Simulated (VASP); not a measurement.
# AcSi (Cmcm) in VASP: a series of runs

The runs below take AcSi through single point, with PBEsol.

Everything below comes from runs of VASP 6.6.1. Logs are shortened: lines on timing, memory, paths and dates and some standing lists are left out, and cuts for length are marked.

## 1. The cell of the first run

Symmetry: Cmcm, No. 63, orthorhombic system. The conventional cell has a = 4.587 Å, b = 12.120 Å, c = 4.520 Å, α = 90.00°, β = 90.00°, γ = 90.00°. Ac (site symmetry m2m) has 7 Si at 3.37 to 3.52 Å and 10 Ac at 4.10 to 4.59 Å within 4.6 Å. Within 3.6 Å of Si (site symmetry m2m) lie 2 Si at 2.74 Å and 7 Ac at 3.37 to 3.52 Å.

## 2. Single point, PBEsol

Contents of INCAR:

```
ALGO = Normal
EDIFF = 1E-6
ENCUT = 520
GGA = PS
ISIF = 2
ISMEAR = 0
LASPH = True
LCHARG = False
LREAL = False
LWAVE = False
NBANDS = 23
NELM = 100
PREC = Accurate
SIGMA = 0.05
```

Contents of KPOINTS:

```
k-points
0
Gamma
  4 4 4
```

Contents of POSCAR:

```
AcSi
1.0
    2.2933357102     -6.0602216233      0.0000000000
    2.2933357102      6.0602216233      0.0000000000
    0.0000000000      0.0000000000      4.5195238566
Ac Si
2 2
Direct
    0.8547500000      0.1452500000      0.2500000000
    0.1452500000      0.8547500000      0.7500000000
    0.5640000000      0.4360000000      0.2500000000
    0.4360000000      0.5640000000      0.7500000000
```

Potentials or basis: VASP PAW PBE potentials, release 64 (Ac, Si).

On the command line:

```console
> cat potpaw_PBE.64/Ac/POTCAR potpaw_PBE.64/Si/POTCAR > POTCAR
> mpirun -np 1 vasp_std > vasp.out
```

OUTCAR:

```text
EDIFF = 1E-6
   ENCUT = 520
   GGA = PS
   ISIF = 2
   ISMEAR = 0
   LASPH = True
   LREAL = False
   NELM = 100
   PREC = Accurate

 ion  position               nearest neighbor table
   1  0.855  0.145  0.250-   4 3.37   4 3.37   4 3.37   4 3.37
   2  0.145  0.855  0.750-   3 3.37   3 3.37   3 3.37   3 3.37
   3  0.564  0.436  0.250-   4 2.74   4 2.74   2 3.37   2 3.37   2 3.37   2 3.37
   4  0.436  0.564  0.750-   3 2.74   3 2.74   1 3.37   1 3.37   1 3.37   1 3.37

  LATTYP: Found a base centered orthorhombic cell.
 ALAT       =     4.5866714204
 B/A-ratio  =     2.6425357597
 C/A-ratio  =     0.9853602847

  Lattice vectors:

 A1 = (   2.2933357102,  -6.0602216233,   0.0000000000)
 A2 = (   2.2933357102,   6.0602216233,   0.0000000000)
 A3 = (   0.0000000000,   0.0000000000,   4.5195238566)

Analysis of symmetry for initial positions (statically):
=====================================================================
 Subroutine PRICEL returns:
 Original cell was already a primitive cell.

 Routine SETGRP: Setting up the symmetry group for a
 base centered orthorhombic supercell.

 Subroutine GETGRP returns: Found  8 space group operations
 (whereof  4 operations were pure point group operations)
 out of a pool of  8 trial point group operations.

The static configuration has the point symmetry C_2h.
 The point group associated with its full space group is D_2h.

Analysis of symmetry for dynamics (positions and initial velocities):
=====================================================================
 Subroutine PRICEL returns:
 Original cell was already a primitive cell.

 Routine SETGRP: Setting up the symmetry group for a
 base centered orthorhombic supercell.

 Subroutine GETGRP returns: Found  8 space group operations
 (whereof  4 operations were pure point group operations)
 out of a pool of  8 trial point group operations.

The dynamic configuration has the point symmetry C_2h.
 The point group associated with its full space group is D_2h.

 Subroutine INISYM returns: Found  8 space group operations
 (whereof  4 operations are pure point group operations),
 and found     1 'primitive' translations

----------------------------------------------------------------------------------------

                                     Primitive cell

  volume of cell :     125.6258

  direct lattice vectors                    reciprocal lattice vectors
     2.293335710 -6.060221623  0.000000000     0.218023030 -0.082505233  0.000000000
     2.293335710  6.060221623  0.000000000     0.218023030  0.082505233  0.000000000
     0.000000000  0.000000000  4.519523857     0.000000000  0.000000000  0.221262246

  length of vectors
     6.479635391  6.479635391  4.519523857     0.233111894  0.233111894  0.221262246

  position of ions in fractional coordinates (direct lattice)
     0.854750000  0.145250000  0.250000000
     0.145250000  0.854750000  0.750000000
     0.564000000  0.436000000  0.250000000
     0.436000000  0.564000000  0.750000000

  ion indices of the primitive-cell ions
   primitive index   ion index
                 1           1
                 2           2
                 3           3
                 4           4

----------------------------------------------------------------------------------------

 KPOINTS: k-points

Automatic generation of k-mesh.
 Grid dimensions read from file:
 generate k-points for:    4    4    4

 Generating k-lattice:

  Cartesian coordinates                     Fractional coordinates (reciprocal lattice)
     0.054505757 -0.020626308  0.000000000     0.250000000 -0.000000000  0.000000000
     0.054505757  0.020626308  0.000000000    -0.000000000  0.250000000  0.000000000
     0.000000000  0.000000000  0.055315562     0.000000000  0.000000000  0.250000000

  Length of vectors
     0.058277973  0.058277973  0.055315562

  Shift w.r.t. Gamma in fractional coordinates (k-lattice)
     0.000000000  0.000000000  0.000000000

 Subroutine IBZKPT returns following result:
 ===========================================

 Found     21 irreducible k-points:

 Following reciprocal coordinates:
            Coordinates               Weight
  0.000000  0.000000  0.000000      1.000000
  0.250000 -0.000000  0.000000      4.000000
  0.500000 -0.000000  0.000000      2.000000
  0.250000  0.250000  0.000000      2.000000
  0.500000  0.250000  0.000000      4.000000
 -0.250000  0.250000  0.000000      2.000000
[... 13 lines left out ...]
 -0.250000  0.250000  0.500000      2.000000
  0.500000  0.500000  0.500000      1.000000
   k-points           NKPTS =     21   k-points in BZ     NKDIM =     21   number of bands    NBANDS=     23
   number of dos      NEDOS =    301   number of ions     NIONS =      4
   total plane-waves  NPLWV =  82944
   dimension x,y,z NGX =    48 NGY =   48 NGZ =   36
   dimension x,y,z NGXF=    96 NGYF=   96 NGZF=   72
   ions per type =               2   2
   NGX,Y,Z   is equivalent  to a cutoff of  12.32, 12.32, 13.24 a.u.
   NGXF,Y,Z  is equivalent  to a cutoff of  24.63, 24.63, 26.48 a.u.
 SYSTEM =  unknown system
   PREC   = accura    normal or accurate (medium, high low for compatibility)
   ISTART =      0    job   : 0-new  1-cont  2-samecut
   ICHARG =      2    charge: 1-file 2-atom 10-const
   ISPIN  =      1    spin polarized calculation?
   LNONCOLLINEAR =      F non collinear calculations
   LSORBIT =      F    spin-orbit coupling
   LASPH  =      T    aspherical Exc in radial PAW
   ENCUT  =  520.0 eV  38.22 Ry    6.18 a.u.  12.05 12.05  8.40*2*pi/ulx,y,z
   NELM   =    100;   NELMIN=  2; NELMDL= -5     # of ELM steps
   EDIFF  = 0.1E-05   stopping-criterion for ELM
   LREAL  =      F    real-space projection
   EDIFFG = 0.1E-04   stopping-criterion for IOM
   NSW    =      0    number of steps for IOM
   IBRION =     -1    ionic relax: 0-MD 1-quasi-New 2-CG
   NFREE  =      0    steps in history (QN), initial steepest desc. (CG)
   ISIF   =      2    stress and relaxation
   ISYM   =      2    0-nonsym 1-usesym 2-fastsym
   POTIM  = 0.5000    time-step for ionic-motion
   TEBEG  =    0.0;   TEEND  =   0.0 temperature during run
   PSTRESS=    0.0 pullay stress
   NELECT =      30.0000    total number of electrons
   NUPDOWN=      -1.0000    fix difference up-down
   EMIN   =  10.00;   EMAX   =-10.00  energy-range for DOS
   EFERMI =   0.00;   METHOD = LEGACY
   ISMEAR =     0;   SIGMA  =   0.05  broadening in eV -4-tet -1-fermi 0-gaus
   EFERMI_NEDOS =   21; number of points for ismear=-14 and -15
   IALGO  =     38    algorithm
   IMIX   =      4    mixing-type and parameters
     AMIX     =   0.40;   BMIX     =  1.00
     AMIX_MAG =   1.60;   BMIX_MAG =  1.00
  volume/ion in A,a.u.               =      31.41       211.94
  Fermi-wavevector in a.u.,A,eV,Ry     =   1.015677  1.919351 14.035769  1.031600
  Thomas-Fermi vector in A             =   2.148977
   LORBIT       =      0    0 simple, 1 ext, 2 COOP (PROOUT), +10 PAW based schemes
   GGA     = PS    functional components
   LHFCALC =     F    Hartree Fock is set to
   AEXX    =    0.0000 exact exchange contribution
   IVDW    =     0    specifies the selected vdW correction
   LEPSILON=     F    determine dielectric tensor
   LRPA    =     F    only Hartree local field effects (RPA)
 non-spin polarized calculation
 Gauss-broadening in eV      SIGMA  =   0.05
  energy-cutoff  :      520.00
  volume of cell :      125.63
 maximum number of plane-waves:      3402
   NGX = 25   NGY = 25   NGZ = 17

 number of electron      30.0000002 magnetization

 Free energy of the ion-electron system (eV)
  ---------------------------------------------------
  ext. energy  EPLUGINS =         0.00000000
  ---------------------------------------------------
  free energy    TOTEN  =       -22.57703327 eV

  energy without entropy =      -22.57238347  energy(sigma->0) =      -22.57470837

 E-fermi :   6.1044     XC(G=0):  -9.7362

 val. band max:        6.0818204521   @ k =   0.5000   0.2500   0.0000
 cond. band min:       6.1336907012   @ k =   0.5000   0.2500   0.5000
 fundamental gap:      0.0518702491
 Fermi energy:         6.1044395191

 k-point     1 :       0.0000    0.0000    0.0000
  band No.  band energies     occupation
      1     -29.1318      2.00000
      2     -29.0703      2.00000
      3      -9.2728      2.00000
      4      -8.9296      2.00000
      5      -8.8780      2.00000
      6      -8.6816      2.00000
[... 15 lines left out ...]
     22       8.7641      0.00000
     23       9.0144      0.00000

 k-point     2 :       0.2500   -0.0000    0.0000
  band No.  band energies     occupation
      1     -29.1210      2.00000
      2     -29.0759      2.00000
      3      -9.2321      2.00000
      4      -9.0663      2.00000
      5      -8.8671      2.00000
      6      -8.8191      2.00000
[... 15 lines left out ...]
     22       9.6711      0.00000
     23       9.9969      0.00000

 k-point     3 :       0.5000   -0.0000    0.0000
  band No.  band energies     occupation
      1     -29.1043      2.00000
      2     -29.0875      2.00000
      3      -9.2546      2.00000
      4      -9.2534      2.00000
      5      -8.7987      2.00000
      6      -8.7700      2.00000
[... 15 lines left out ...]
     22       9.7453      0.00000
     23       9.7918      0.00000
[... 417 lines left out ...]
 k-point    20 :      -0.2500    0.2500    0.5000
  band No.  band energies     occupation
      1     -29.0949      2.00000
      2     -29.0949      2.00000
      3      -9.2480      2.00000
      4      -9.2480      2.00000
      5      -8.7475      2.00000
      6      -8.7475      2.00000
[... 15 lines left out ...]
     22       9.5711      0.00000
     23      10.3152      0.00000

 k-point    21 :       0.5000    0.5000    0.5000
  band No.  band energies     occupation
      1     -29.0949      2.00000
      2     -29.0949      2.00000
      3      -9.3429      2.00000
      4      -9.3429      2.00000
      5      -8.7484      2.00000
      6      -8.7484      2.00000
[... 15 lines left out ...]
     22       9.6873      0.00000
     23      10.0970      0.00000

------------------------ aborting loop because EDIFF is reached ----------------------------------------

  FORCE on cell =-STRESS in cart. coord.  units (eV):
  Direction    XX          YY          ZZ          XY          YZ          ZX
  --------------------------------------------------------------------------------------
  -------------------------------------------------------------------------------------
  Total       -2.6627964     -5.2771340     -7.3040774      0.0000000      0.0000000      0.0000000
  in kB      -33.9601596    -67.3022973    -93.1530615      0.0000000      0.0000000      0.0000000
  external PRESSURE =     -64.8051728 kB  Pullay stress =       0.0000000 kB

 VOLUME and BASIS-vectors are now :
 -----------------------------------------------------------------------------
  energy-cutoff  :      520.00
  volume of cell :      125.63
      direct lattice vectors                 reciprocal lattice vectors
     2.293335710 -6.060221623  0.000000000     0.218023030 -0.082505233  0.000000000
     2.293335710  6.060221623  0.000000000     0.218023030  0.082505233  0.000000000
     0.000000000  0.000000000  4.519523857     0.000000000  0.000000000  0.221262246

 POSITION                                       TOTAL-FORCE (eV/Angst)
 -----------------------------------------------------------------------------------
      2.29334     -4.29973      1.12988         0.000000     -0.577067      0.000000
      2.29334      4.29973      3.38964         0.000000      0.577067     -0.000000
      2.29334     -0.77571      1.12988         0.000000      0.232497     -0.000000
      2.29334      0.77571      3.38964         0.000000     -0.232497     -0.000000
 -----------------------------------------------------------------------------------
    total drift:                               -0.000000     -0.000000     -0.000000

  FREE ENERGIE OF THE ION-ELECTRON SYSTEM (eV)
  ---------------------------------------------------
  free  energy   TOTEN  =       -22.5770332739 eV

  energy  without entropy=      -22.5723834659  energy(sigma->0) =      -22.57470837
```

Wall time 68 s (1 thread of Intel Xeon Platinum 8488C (Sapphire Rapids), shared host); peak memory 0.29 GiB.

What came out:

```yaml
Free_energy: -22.5770 eV
Pressure: -6.5 GPa
Largest_force: 0.577 eV/Å
Band_gap_on_the_k_mesh: zero (bands 15 and 16 overlap by 1.19 eV)
```

Forces on the atoms (eV/Å):
```
Ac   0.000 -0.577  0.000
Ac   0.000  0.577  0.000
Si   0.000  0.232  0.000
Si   0.000 -0.232  0.000
```

Stress tensor (GPa, compression positive):
```
-3.40  0.00  0.00
 0.00 -6.73  0.00
 0.00  0.00 -9.32
```

Caveat: the k points lie up to 0.37 Å⁻¹ apart, too coarse for converged energies and pressures of a metal; the PAW data sets were made with another functional, which shifts forces and pressure a little; spin-orbit coupling is left out, which moves the levels of the heavy elements.

## 3. Single point, PBEsol

This run uses another cell than the first one, of 27.56 Å³/atom.

Contents of INCAR:

```
PREC = Accurate
ENCUT = 520
EDIFF = 1E-7
ISMEAR = 0
SIGMA = 0.05
LREAL = False
LASPH = True
NELM = 100
ALGO = Fast
ISIF = 2
LWAVE = False
LCHARG = False
GGA = PS
NBANDS = 23
```

Contents of KPOINTS:

```
Automatic mesh
0
Gamma
  8 8 8
```

Contents of POSCAR:

```
AcSi
1.0
    2.3438631073     -5.8026734670      0.0000000000
    2.3438631073      5.8026734670      0.0000000000
    0.0000000000      0.0000000000      4.0531597028
Ac Si
2 2
Direct
    0.8576439495      0.1423560505      0.2500000000
    0.1423560505      0.8576439495      0.7500000000
    0.5641955098      0.4358044902      0.2500000000
    0.4358044902      0.5641955098      0.7500000000
```

Potentials or basis: VASP PAW PBE potentials, release 64 (Ac, Si).

On the command line:

```console
> cat potpaw_PBE.64/Ac/POTCAR potpaw_PBE.64/Si/POTCAR > POTCAR
> mpirun -np 1 vasp_std > vasp.out
```

It took 12 min on 1 thread of Intel Xeon Platinum 8488C (Sapphire Rapids), shared host; peak memory 0.45 GiB.

Results (log left out):

* Free energy: -23.0021 eV
* Pressure: -0.4 GPa
* Largest force: 0.011 eV/Å
* Band gap on the k mesh: zero (bands 15 and 16 overlap by 1.36 eV)

Forces on the atoms (eV/Å):
```
Ac   0.000  0.001  0.000
Ac   0.000 -0.001  0.000
Si   0.000 -0.011  0.000
Si   0.000  0.011  0.000
```

Levels at points of the mesh, in eV from the Fermi level:
| k point | band 12 | band 13 | band 14 | band 15 | band 16 | band 17 | band 18 | band 19 |
| --- | --- | --- | --- | --- | --- | --- | --- | --- |
| (0.00, 0.00, 0.00) | -2.32 | -2.03 | -1.60 | 0.63 | 0.74 | 1.55 | 1.76 | 2.06 |
| (0.50, 0.00, 0.00) | -2.67 | -2.45 | -1.63 | 0.45 | 0.50 | 0.79 | 1.87 | 2.05 |
| (0.50, 0.50, 0.00) | -2.24 | -2.21 | -1.30 | -1.21 | 0.81 | 1.36 | 1.60 | 2.04 |
| (0.00, 0.00, 0.50) | -2.94 | -2.43 | -2.43 | -0.47 | -0.47 | 2.33 | 2.33 | 3.06 |
| (0.50, 0.00, 0.50) | -2.95 | -1.67 | -1.67 | 0.42 | 0.42 | 2.52 | 2.52 | 3.27 |
| (0.50, 0.50, 0.50) | -3.23 | -1.95 | -1.95 | -0.21 | -0.21 | 0.69 | 0.69 | 0.94 |

Caveat: the PAW data sets were made with another functional, which shifts forces and pressure a little; spin-orbit coupling is left out, which moves the levels of the heavy elements.

## 4. Single point, PBEsol (27.39 Å³/atom)

This run uses another cell than the first one, of 27.39 Å³/atom.

Contents of INCAR:

```
SYSTEM = AcSi
ALGO = Fast ; EDIFF = 1E-6
ENCUT = 520 ; GGA = PS
ISIF = 2 ; ISMEAR = 0
LASPH = .True. ; LCHARG = .False.
LREAL = .False. ; LWAVE = .False.
NBANDS = 23 ; NELM = 100
PREC = Accurate ; SIGMA = 0.05
```

Contents of KPOINTS:

```
k-points
0
Gamma
  8 8 8
  0 0 0
```

Contents of POSCAR:

```
AcSi
1.0
    2.3397922190     -5.7886983550      0.0000000000
    2.3397922190      5.7886983550      0.0000000000
    0.0000000000      0.0000000000      4.0439708906
Ac Si
2 2
Direct
    0.8574623033      0.1425376967      0.2500000000
    0.1425376967      0.8574623033      0.7500000000
    0.5642849501      0.4357150499      0.2500000000
    0.4357150499      0.5642849501      0.7500000000
```

On the command line:

```console
> cat potpaw_PBE.64/Ac/POTCAR potpaw_PBE.64/Si/POTCAR > POTCAR
> mpirun -np 1 vasp_std > vasp.out
```

It took 8 min on 1 thread of Intel Xeon Platinum 8559C (Emerald Rapids), shared host; peak memory 0.44 GiB.

Results (log left out):

* Free energy: -23.0029 eV
* Pressure: 0.1 GPa
* Largest force: 0.007 eV/Å
* Band gap on the k mesh: zero (bands 15 and 16 overlap by 1.38 eV)

Forces on the atoms (eV/Å):
```
Ac   0.000  0.001  0.000
Ac   0.000 -0.001  0.000
Si   0.000 -0.007  0.000
Si   0.000  0.007  0.000
```

Levels at points of the mesh, in eV from the Fermi level:
```csv
k point,band 12,band 13,band 14,band 15,band 16,band 17,band 18,band 19
"(0.00, 0.00, 0.00)",-2.32,-2.03,-1.61,0.64,0.75,1.57,1.76,2.06
"(0.50, 0.00, 0.00)",-2.67,-2.46,-1.63,0.45,0.50,0.80,1.87,2.06
"(0.50, 0.50, 0.00)",-2.26,-2.21,-1.32,-1.21,0.81,1.38,1.61,2.05
"(0.00, 0.00, 0.50)",-2.96,-2.45,-2.45,-0.47,-0.47,2.35,2.35,3.06
"(0.50, 0.00, 0.50)",-2.96,-1.67,-1.67,0.43,0.43,2.53,2.53,3.28
"(0.50, 0.50, 0.50)",-3.24,-1.95,-1.95,-0.21,-0.21,0.68,0.68,0.93
```

Caveat: the PAW data sets were made with another functional, which shifts forces and pressure a little; spin-orbit coupling is left out, which moves the levels of the heavy elements.

## 5. Overview

| cell | k mesh | gap on the mesh (eV) | pressure (GPa) | largest force (eV/Å) |
| --- | --- | --- | --- | --- |
| a = 6.480, b = 6.480, c = 4.520 Å, angles 90.0, 90.0, 138.5°, 4 atoms, atomic positions A | 4 × 4 × 4 | none | -6.5 | 0.58 |
| a = 6.258, b = 6.258, c = 4.053 Å, angles 90.0, 90.0, 136.0°, 4 atoms, atomic positions B | 8 × 8 × 8 | none | -0.4 | 0.01 |
| a = 6.244, b = 6.244, c = 4.044 Å, angles 90.0, 90.0, 136.0°, 4 atoms, atomic positions C | 8 × 8 × 8 | none | 0.1 | 0.01 |

Alike in all rows: task single point; level PBEsol; potentials or basis VASP PAW PBE potentials, release 64 (Ac, Si); no spin polarisation; cutoff (eV) 520; smearing gaussian 0.05 eV.

Caveats: some runs use coarse meshes; the PAW data sets were made with another functional, which shifts forces and pressure a little; spin-orbit coupling is left out, which moves the levels of the heavy elements.

Absolute energies hang on the potentials; compare differences alone.

The gap in the log of VASP goes by the Fermi energy; the results here count the filled bands.